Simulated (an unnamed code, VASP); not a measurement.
## As: VASP beside the unnamed code

INCAR

```
SYSTEM = As
PREC = Accurate
ENCUT = 600
EDIFF = 1E-6
ISMEAR = 0
SIGMA = 0.1
LREAL = .FALSE.
LASPH = .TRUE.
NELM = 60
ALGO = Fast
ISIF = 3
LWAVE = .FALSE.
LCHARG = .FALSE.
GGA = PE
IBRION = 2
NSW = 100
EDIFFG = -0.01
```

Contents of KPOINTS:

```
regular mesh
0
G
  14 14 12
  0 0 0
```

File POSCAR:

```
As
1.0
    1.7386321624     -5.0523876166      0.0319301130
    1.7386321624      5.0523876166      0.0319301130
   -0.0823442803      0.0000000000      4.3310468784
As
3
Direct
   -0.0008910891      0.3298751864      0.8447672395
    0.1643939303      0.1643939303      0.3798378894
    0.3298751864     -0.0008910891      0.8447672395
```

Input for the unnamed code:

```yaml
crystal:
  lattice:
    - [1.7386321624, -5.0523876166, 0.031930113]
    - [1.7386321624, 5.0523876166, 0.031930113]
    - [-0.0823442803, 0.0, 4.3310468784]
  atoms:
    - { symbol: As, position: [-0.0008910891, 0.3298751864, 0.8447672395] }
    - { symbol: As, position: [0.1643939303, 0.1643939303, 0.3798378894] }
    - { symbol: As, position: [0.3298751864, -0.0008910891, 0.8447672395] }
basis:
  ecutwfc: 420
kpoints:
  mp_grid: { grid: [14, 14, 12] }
hamiltonian:
  xc: pbe
scf:
  occupations: { method: gaussian, width: 0.1 }
output:
  forces: true
  stress: true
  eigenvalues: true
relax:
  adjacent_minimum: "off"
  f_tol: 0.01
  max_steps: 80
  cell: { stress_tol: 0.05 }
```

Alike in both runs: task relaxation of cell and atoms; functional PBE; k mesh 14 × 14 × 12; occupations gaussian, width 0.1 eV; no spin polarisation.

|  | VASP | unnamed code |
| --- | --- | --- |
| version | VASP 6.6.1 | unnamed code |
| potentials or method | VASP PAW PBE potentials, release 64 (As) | scalar-relativistic, plane waves, PAW |
| plane-wave cutoff (eV) | 600 | 420 |
| valence electrons in the cell | 15 | 45 |

|  | VASP | unnamed code | unnamed code less VASP |
| --- | --- | --- | --- |
| gap on the k mesh at the Fermi level, each at its own relaxed structure (eV) | none | none | - |
| relaxed volume (Å³/atom) | 25.45 | 25.37 | -0.077 |
| relaxed length of the cell vector where the two differ most in proportion (Å) | 5.351 | 5.343 | -0.0076 |

A gap of «none» marks a metal or a gap that the smearing closes. VASP's potentials hold 15 valence electrons a cell and the unnamed code's 45, so a difference there can come from the potentials and not from the codes.
